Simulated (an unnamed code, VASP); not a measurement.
# Two plane-wave programs on CaSn3N2

```
CELL_PARAMETERS angstrom
3.43869 0.00000 0.00000
0.00000 11.45191 0.00000
0.00000 0.00000 5.95807
ATOMIC_POSITIONS crystal
Ca 0.00000 0.00000 0.07275
Ca 0.50000 0.50000 0.92725
Sn 0.00000 0.23615 0.75046
Sn 0.00000 0.76385 0.75046
Sn 0.50000 0.26385 0.24954
Sn 0.50000 0.73615 0.24954
Sn 0.50000 0.00000 0.59040
Sn 0.00000 0.50000 0.40960
N 0.50000 0.13632 0.92086
N 0.50000 0.86368 0.92086
N 0.00000 0.36368 0.07914
N 0.00000 0.63632 0.07914
```

Change from the starting cell: species swapped into the SrCu2O3 type (Pmmn, No. 59).

Alike in both runs: functional PBE; k mesh 4 × 2 × 4; occupations gaussian, width 0.1 eV; no spin polarisation.

The unnamed code relaxed the structure, and its values are those at the end. VASP's run is a single point on that final structure, the one shown.

|  | VASP | unnamed code |
| --- | --- | --- |
| version | VASP 6.6.1 | unnamed code |
| potentials or method | VASP PAW PBE potentials, release 64 (Ca_sv, Sn_d, N) | scalar-relativistic, plane waves, PAW |
| plane-wave cutoff (eV) | 520 | 420 |
| valence electrons in the cell | 124 | 124 |

```csv
,VASP,unnamed code,unnamed code less VASP
gap on the k mesh at the Fermi level (eV),none,none,-
pressure (GPa),0.2,0.1,-0.10
rms of the force components (eV/Å),0.010,0.006,-0.0042
```

A gap of «none» marks a metal or a gap that the smearing closes.

The k mesh is coarse, so the values compare programs but aren't converged.

Cost of the runs:

|  | unnamed code | VASP |
| --- | --- | --- |
| wall time | 9.2 min | not given |
| run on | 1 thread | 1 core |
| processor | Arm Neoverse V2 | Intel Xeon 6975P-C (Granite Rapids) |
| launch command | `dft run input.yaml --threads 1 --pin off --max-ram 2560MiB --backend cpu --events-out ev --progress --plain --runs-dir out` | `mpirun -np 1 vasp_std > vasp.out` |

Each time is that of a single run on a host shared with other jobs, which can slow it. The unnamed code's time covers its whole relaxation, of 25 steps. The unnamed code was a development build. These times show the scale of the cost.
